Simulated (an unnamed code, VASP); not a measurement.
**One calculation of Cd, two programs**

```xyz
6
Lattice="-3.5200 3.5200 3.5200 3.5200 -3.5200 3.5200 3.5200 3.5200 -3.5200" Properties=species:S:1:pos:R:3 pbc="T T T"
Cd    2.1451    0.0000    0.0000
Cd    4.8950    0.0000    0.0000
Cd    0.0000    2.1451    0.0000
Cd    0.0000    4.8950    0.0000
Cd    0.0000    0.0000    2.1451
Cd    0.0000    0.0000    4.8950
```

Alike in both runs: functional PBE; k mesh 8 × 8 × 8; occupations gaussian, width 0.1 eV; no spin polarisation.

The unnamed code relaxed the structure, and its values are those at the end. VASP's run is a single point on that final structure, the one shown.

|  | VASP | unnamed code |
| --- | --- | --- |
| version | VASP 6.6.1 | unnamed code |
| potentials or method | VASP PAW PBE potentials, release 64 (Cd) | scalar-relativistic, plane waves, PAW |
| plane-wave cutoff (eV) | 520 | 420 |
| valence electrons in the cell | 72 | 120 |

|  | VASP | unnamed code | unnamed code less VASP |
| --- | --- | --- | --- |
| gap on the k mesh at the Fermi level (eV) | none | none | - |
| pressure (GPa) | 0.2 | 0.0 | -0.18 |
| rms of the force components (eV/Å) | 0.003 | 0.005 | +0.0014 |

A gap of «none» marks a metal or a gap that the smearing closes. With one functional, cell and mesh, what is left measures potentials, basis and numerics. VASP's potentials hold 72 valence electrons a cell and the unnamed code's 120, so a difference there can come from the potentials and not from the codes.

Run times:

- unnamed code: 104 s of wall time on 1 thread of an Arm Neoverse N1, started by `dft run input.yaml --threads 1 --pin off --max-ram 2560MiB --backend cpu --events-out ev --progress --plain --runs-dir out`.

Each time is that of a single run on a shared host, so it is rough. The unnamed code's time covers its whole relaxation, of 3 steps. The unnamed code was a development build. These times show the scale of the cost.
